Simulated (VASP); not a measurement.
# ZnInP (P1) in VASP: relaxation of cell and atoms with PBE

Aim: the relaxation of cell and atoms of ZnInP with PBE.

Everything below comes from runs of VASP 6.6.1. Logs are shortened: lines on timing, memory, paths and dates and some standing lists are left out, and cuts for length are marked.

## 1. The cell of the first run

The typed cell holds 6 atoms: a = 4.015 Å, b = 4.973 Å, c = 6.982 Å, α = 91.00°, β = 90.17°, γ = 87.98°.

## 2. Relaxation of cell and atoms, PBE

INCAR reads:

```
PREC     = Accurate       # precision mode
ENCUT    = 600            # plane-wave cutoff, eV
EDIFF    = 1E-6           # SCF threshold, eV
ISMEAR   = 0              # smearing method
SIGMA    = 0.2            # smearing width, eV
LREAL    = F              # projectors in reciprocal space
LASPH    = T              # aspherical terms in the spheres
NELM     = 80             # most SCF steps
ALGO     = Normal         # electronic algorithm
ISIF     = 3              # what is computed and relaxed
LWAVE    = F              # write WAVECAR
LCHARG   = F              # write CHGCAR
GGA      = PE             # functional
IBRION   = 2              # ionic algorithm
NSW      = 80             # ionic steps
EDIFFG   = -0.025         # ionic threshold
```

KPOINTS reads:

```
Automatic mesh
0
Gamma
  6 4 4
```

POSCAR reads:

```
ZnInP
1.0
   -2.0121857105      3.4736221868      0.0718988891
   -0.0802699836      0.0535814437      4.9723875676
    6.0511401324      3.4820416864     -0.0614836812
Zn In P
2 2 2
Direct
    0.9826646982      0.4982849341      0.3269046750
    0.5175116180      0.4985687165      0.8314673063
    0.0201492654     -0.0041930987     -0.0016300717
    0.4778168229      0.0101916313      0.4995793545
    0.4997698786      0.5106284180      0.1709991626
    1.0020877168      0.4865193988      0.6726795733
```

Potentials or basis: VASP PAW PBE potentials, release 64 (Zn, In_d, P).

The run is started by

```console
$ cat potpaw_PBE.64/Zn/POTCAR potpaw_PBE.64/In_d/POTCAR potpaw_PBE.64/P/POTCAR > POTCAR
$ mpirun -np 1 vasp_std > vasp.out
```

OUTCAR:

```text
PREC = Accurate
   ENCUT = 600
   EDIFF = 1E-6
   ISMEAR = 0
   LREAL = F
   LASPH = T
   NELM = 80
   ISIF = 3
   GGA = PE
   IBRION = 2
   NSW = 80
   EDIFFG = -0.025

 ion  position               nearest neighbor table
   1  0.983  0.498  0.327-   5 2.22   5 2.35   6 2.42   4 3.32   3 3.36   4 3.40   3 3.41   4 3.45
                             4 3.48
   2  0.518  0.499  0.831-   6 2.24   6 2.35   5 2.37   3 3.32   4 3.34   3 3.38   3 3.43   4 3.47
                             3 3.47
   3  0.020  0.996  0.998-   5 3.28   2 3.32   1 3.36   6 3.36   6 3.38   2 3.38   1 3.41   2 3.43
                             5 3.45   5 3.46   2 3.47   5 3.48   4 3.95   4 3.95
   4  0.478  0.010  0.500-   6 3.21   1 3.32   2 3.34   5 3.35   1 3.40   5 3.42   6 3.43   1 3.45
                             2 3.47   1 3.48   3 3.95   3 3.95
   5  0.500  0.511  0.171-   1 2.22   1 2.35   2 2.37   3 3.28   4 3.35   4 3.42   3 3.45   3 3.46
                             3 3.48
   6  0.002  0.487  0.673-   2 2.24   2 2.35   1 2.42   4 3.21   3 3.36   3 3.38   4 3.43

  LATTYP: Found a triclinic cell.
 ALAT       =     4.0149859129
 B/A-ratio  =     2.0033172274
 C/A-ratio  =     1.2386902928
 COS(alpha) =     0.0025067855
 COS(beta)  =     0.0353142573
 COS(gamma) =     0.4965356059

  Lattice vectors:

 A1 = (   2.0121857105,  -3.4736221868,  -0.0718988891)
 A2 = (  -4.0389544219,  -6.9556638732,  -0.0104152079)
 A3 = (   0.0802699836,  -0.0535814437,  -4.9723875676)

Analysis of symmetry for initial positions (statically):
=====================================================================
 Subroutine PRICEL returns:
 Original cell was already a primitive cell.

 Routine SETGRP: Setting up the symmetry group for a
 triclinic supercell.

 Subroutine GETGRP returns: Found  1 space group operations
 (whereof  1 operations were pure point group operations)
 out of a pool of  2 trial point group operations.

The static configuration has the point symmetry C_1 .

Analysis of symmetry for dynamics (positions and initial velocities):
=====================================================================
 Subroutine PRICEL returns:
 Original cell was already a primitive cell.

 Routine SETGRP: Setting up the symmetry group for a
 triclinic supercell.

 Subroutine GETGRP returns: Found  1 space group operations
 (whereof  1 operations were pure point group operations)
 out of a pool of  2 trial point group operations.

The dynamic configuration has the point symmetry C_1 .

 Subroutine INISYM returns: Found  1 space group operations
 (whereof  1 operations are pure point group operations),
[... 128 lines left out ...]
   LORBIT       =      0    0 simple, 1 ext, 2 COOP (PROOUT), +10 PAW based schemes
   GGA     = PE    functional components
   LHFCALC =     F    Hartree Fock is set to
   AEXX    =    0.0000 exact exchange contribution
   IVDW    =     0    specifies the selected vdW correction
   LEPSILON=     F    determine dielectric tensor
   LRPA    =     F    only Hartree local field effects (RPA)
 conjugate gradient relaxation of ions
 non-spin polarized calculation
 Gauss-broadening in eV      SIGMA  =   0.20
  energy-cutoff  :      600.00
  volume of cell :      139.30
 maximum number of plane-waves:      4673
   NGX = 17   NGY = 19   NGZ = 27

--------------------------------------- Ionic step        1  -------------------------------------------

 number of electron      60.0000023 magnetization

 Free energy of the ion-electron system (eV)
  ---------------------------------------------------
  ext. energy  EPLUGINS =         0.00000000
  ---------------------------------------------------
  free energy    TOTEN  =       -18.11543634 eV

  energy without entropy =      -18.10207730  energy(sigma->0) =      -18.10875682

------------------------ aborting loop because EDIFF is reached ----------------------------------------

  FORCE on cell =-STRESS in cart. coord.  units (eV):
  Direction    XX          YY          ZZ          XY          YZ          ZX
  --------------------------------------------------------------------------------------
  -------------------------------------------------------------------------------------
  Total       -0.0025023      1.3959241     -0.6470496     -0.7850002     -0.3273901      0.4820458
  in kB       -0.0287800     16.0552142     -7.4420380     -9.0286758     -3.7654751      5.5442471
  external PRESSURE =       2.8614654 kB  Pullay stress =       0.0000000 kB
[... 101 lines left out ...]
  FREE ENERGIE OF THE ION-ELECTRON SYSTEM (eV)
  ---------------------------------------------------
  free  energy   TOTEN  =       -18.1998931320 eV

  energy  without entropy=      -18.1870983780  energy(sigma->0) =      -18.19349575

[... ionic steps 4 to 15 ...]

--------------------------------------- Ionic step       16  -------------------------------------------

 number of electron      59.9999979 magnetization

------------------------ aborting loop because EDIFF is reached ----------------------------------------
[... 75 lines left out ...]
--------------------------------------- Ionic step       18  -------------------------------------------

 number of electron      59.9999975 magnetization

 Free energy of the ion-electron system (eV)
  ---------------------------------------------------
  ext. energy  EPLUGINS =         0.00000000
  ---------------------------------------------------
  free energy    TOTEN  =       -18.22186759 eV

  energy without entropy =      -18.20786303  energy(sigma->0) =      -18.21486531

 E-fermi :   4.5621     XC(G=0):  -9.7774

 val. band max:        4.4848532341   @ k =   0.5000   0.5000   0.0000
 cond. band min:       4.8593474949   @ k =   0.1667   0.5000   0.0000
 fundamental gap:      0.3744942608
 Fermi energy:         4.5620723485

 k-point     1 :       0.0000    0.0000    0.0000
  band No.  band energies     occupation
      1      -9.7554      2.00000
      2      -9.7448      2.00000
      3      -9.7326      2.00000
      4      -9.7315      2.00000
      5      -9.7307      2.00000
      6      -9.7041      2.00000
[... 925 lines left out ...]
     35       7.7946      0.00000
     36       7.8829      0.00000

 [... further k-points ...]

------------------------ aborting loop because EDIFF is reached ----------------------------------------

  FORCE on cell =-STRESS in cart. coord.  units (eV):
  Direction    XX          YY          ZZ          XY          YZ          ZX
  --------------------------------------------------------------------------------------
  -------------------------------------------------------------------------------------
  Total        0.0448834      0.0080329     -0.0307874      0.0503761      0.0196606     -0.0219037
  in kB        0.5220855      0.0934386     -0.3581205      0.5859770      0.2286929     -0.2547846
  external PRESSURE =       0.0858012 kB  Pullay stress =       0.0000000 kB
[... 21 lines left out ...]
  FREE ENERGIE OF THE ION-ELECTRON SYSTEM (eV)
  ---------------------------------------------------
  free  energy   TOTEN  =       -18.2218675885 eV

  energy  without entropy=      -18.2078630268  energy(sigma->0) =      -18.21486531

 reached required accuracy - stopping structural energy minimisation
```

OSZICAR:

```text
N       E                     dE             d eps       ncg     rms          rms(c)
DAV:   1     0.515429916630E+03    0.51543E+03   -0.30533E+04  3744   0.229E+03
[... 161 lines left out ...]
DAV:   1    -0.182247127855E+02   -0.31821E-02   -0.24671E-01  5288   0.380E+00    0.392E-01
DAV:   2    -0.182223222381E+02    0.23905E-02   -0.14297E-02  4720   0.183E+00    0.154E-01
DAV:   3    -0.182219630199E+02    0.35922E-03   -0.12588E-03  4760   0.399E-01    0.731E-02
DAV:   4    -0.182218674842E+02    0.95536E-04   -0.19468E-04  4776   0.157E-01    0.290E-02
DAV:   5    -0.182218665572E+02    0.92704E-06   -0.57629E-05  4668   0.711E-02    0.141E-02
DAV:   6    -0.182218676520E+02   -0.10948E-05   -0.85172E-06  3968   0.527E-02    0.810E-03
DAV:   7    -0.182218675885E+02    0.63455E-07   -0.14516E-06  2248   0.351E-02
  18 F= -.18221868E+02 E0= -.18214865E+02  d E =-.336898E-03
```

Wall time 28 min (1 thread of Intel Xeon 6975P-C (Granite Rapids), shared host); peak memory 0.48 GiB.

What came out:

* Free energy: -18.2219 eV
* Relaxed volume: 22.96 Å³/atom
* Relaxed cell: a = 4.028 Å, b = 4.879 Å, c = 7.009 Å, α = 89.96°, β = 90.01°, γ = 90.13°
* Space group after relaxing (to 0.1 Å): Pmc2_1 (No. 26)
* Energy gained by relaxing: 17.7 meV/atom
* Ionic steps: 18
* Pressure after relaxing: 0.0 GPa
* Largest force after relaxing: 0.021 eV/Å
* Band gap on the k mesh: zero (bands 30 and 31 overlap by 1.32 eV)

Forces on the atoms (eV/Å):
```
Zn  -0.016  0.006 -0.013
Zn  -0.001 -0.012  0.001
In   0.000 -0.011  0.007
In  -0.006  0.008  0.010
P    0.005  0.003 -0.011
P    0.018  0.006  0.006
```

Step by step:
| step | energy change (eV) | largest force (eV/Å) | pressure (GPa) | volume (Å³) |
| --- | --- | --- | --- | --- |
| 1 | 0.0000 | 1.0396 | 0.29 | 139.30 |
| 2 | -0.0841 | 0.1281 | -0.50 | 140.12 |
| 3 | -0.0845 | 0.1107 | -0.47 | 140.07 |
| 4 | -0.0934 | 0.0758 | -0.09 | 138.75 |
| 5 | -0.0965 | 0.1139 | 0.29 | 137.48 |
| 6 | -0.1015 | 0.0698 | 0.09 | 137.75 |
| 7 | -0.1025 | 0.0713 | -0.02 | 137.94 |
| 8 | -0.1034 | 0.0456 | -0.07 | 137.92 |
| 9 | -0.1035 | 0.0530 | -0.06 | 137.91 |
| 10 | -0.1042 | 0.0399 | 0.05 | 137.63 |
| 11 | -0.1042 | 0.0422 | 0.11 | 137.49 |
| 12 | -0.1048 | 0.0384 | 0.07 | 137.63 |
| 13 | -0.1053 | 0.0402 | 0.01 | 137.81 |
| 14 | -0.1054 | 0.0877 | -0.13 | 138.18 |
| 15 | -0.1055 | 0.0636 | -0.05 | 138.02 |
| 16 | -0.1060 | 0.0255 | -0.07 | 138.01 |
| 17 | -0.1061 | 0.0367 | -0.07 | 138.01 |
| 18 | -0.1064 | 0.0214 | 0.01 | 137.74 |

Final structure:
```yaml
crystal:
  lattice:
    - [-2.01424, 3.48796, -0.00459]
    - [0.00403, -0.00366, 4.87894]
    - [6.07040, 3.50401, 0.00221]
  atoms:
    - { symbol: Zn, position: [0.99142, 0.50179, 0.33432] }
    - { symbol: Zn, position: [0.50867, 0.50095, 0.83421] }
    - { symbol: In, position: [0.00986, 0.99961, 0.99898] }
    - { symbol: In, position: [0.48994, 0.99927, 0.49851] }
    - { symbol: P, position: [0.49252, 0.50223, 0.16705] }
    - { symbol: P, position: [0.00759, 0.49616, 0.66693] }
```

Levels at points of the mesh, in eV from the Fermi level:
| k point | band 26 | band 27 | band 28 | band 29 | band 30 | band 31 | band 32 | band 33 | band 34 | band 35 |
| --- | --- | --- | --- | --- | --- | --- | --- | --- | --- | --- |
| (0.00, 0.00, 0.00) | -2.24 | -2.15 | -1.02 | -0.47 | -0.42 | 0.68 | 1.29 | 1.97 | 2.61 | 3.29 |
| (0.50, 0.00, 0.00) | -4.31 | -1.23 | -1.19 | -1.11 | -1.04 | 1.52 | 1.58 | 2.14 | 2.31 | 2.81 |
| (0.00, 0.50, 0.00) | -2.97 | -1.90 | -0.40 | -0.37 | 0.91 | 1.35 | 1.39 | 2.21 | 3.13 | 4.66 |
| (0.50, 0.50, 0.00) | -4.22 | -3.44 | -3.35 | -1.81 | -1.57 | -0.24 | -0.08 | 3.90 | 4.07 | 4.41 |
| (0.00, 0.00, 0.50) | -2.45 | -2.40 | -2.39 | -1.51 | -1.50 | 1.61 | 1.61 | 3.41 | 3.41 | 3.95 |
| (0.50, 0.00, 0.50) | -2.31 | -2.17 | -2.17 | -1.02 | -1.02 | 0.69 | 0.69 | 1.35 | 1.36 | 2.58 |
| (0.00, 0.50, 0.50) | -3.38 | -1.25 | -1.24 | -0.10 | -0.10 | 1.94 | 1.94 | 2.81 | 2.82 | 3.87 |
| (0.50, 0.50, 0.50) | -3.92 | -2.94 | -2.93 | -1.94 | -1.94 | 1.30 | 1.30 | 2.14 | 2.14 | 3.08 |

Caveat: spin-orbit coupling is left out, which moves the levels of the heavy elements.

The gap in the log of VASP goes by the Fermi energy; the results here count the filled bands.